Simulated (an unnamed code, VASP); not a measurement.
## WSe2 in VASP and in the unnamed code

```
W Se
1.0
     3.37728    0.00000    0.00000
    -1.68864    2.92481    0.00000
     0.00000    0.00000   16.66031
W Se
1 2
Direct
  0.00000 0.00000 0.99794
  0.33333 0.66667 0.10233
  0.33333 0.66667 0.90247
```

Change from the starting cell: mode 9 frozen in at -0.040 Å, equal normal strain along x and y +0.0400.

Alike in both runs: task single point; functional LDA; k mesh 9 × 9 × 2; occupations gaussian, width 0.05 eV; no spin polarisation.

|  | VASP | unnamed code |
| --- | --- | --- |
| version | VASP 6.6.1 | unnamed code |
| potentials or method | VASP PAW LDA potentials, release 64 (W_sv, Se), cutoff 500 eV | scalar-relativistic, plane waves, PAW |
| valence electrons in the cell | 26 | 46 |

The unnamed code gave:

```
gap on the k mesh at the Fermi level (eV) : 1.36
least direct gap on the mesh (eV)         : 1.36
rms of the force components (eV/Å)        : 0.837
```

Q: Estimate VASP's values.

A: gap on the k mesh at the Fermi level (eV): 1.36; least direct gap on the mesh (eV): 1.36; rms of the force components (eV/Å): 0.830.

LDA's correlation is that of Perdew and Zunger in VASP and of Perdew and Wang (1992) in the unnamed code. Atom by atom the forces differ by 0.041 eV/Å (rms over components). VASP's potentials hold 26 valence electrons a cell and the unnamed code's 46, so a difference there can come from the potentials and not from the codes.

Spin-orbit coupling is off throughout.

How long it took:

- unnamed code: 16 s of wall time on 1 thread of an Arm Neoverse N1, started by `dft run input.yaml --threads 1 --pin off --max-ram 2048MiB --backend cpu --events-out ev --progress --plain --runs-dir out`.

Each run was timed once on a shared host, so it is rough. A run may also have computed things that aren't shown. The unnamed code was a development build.
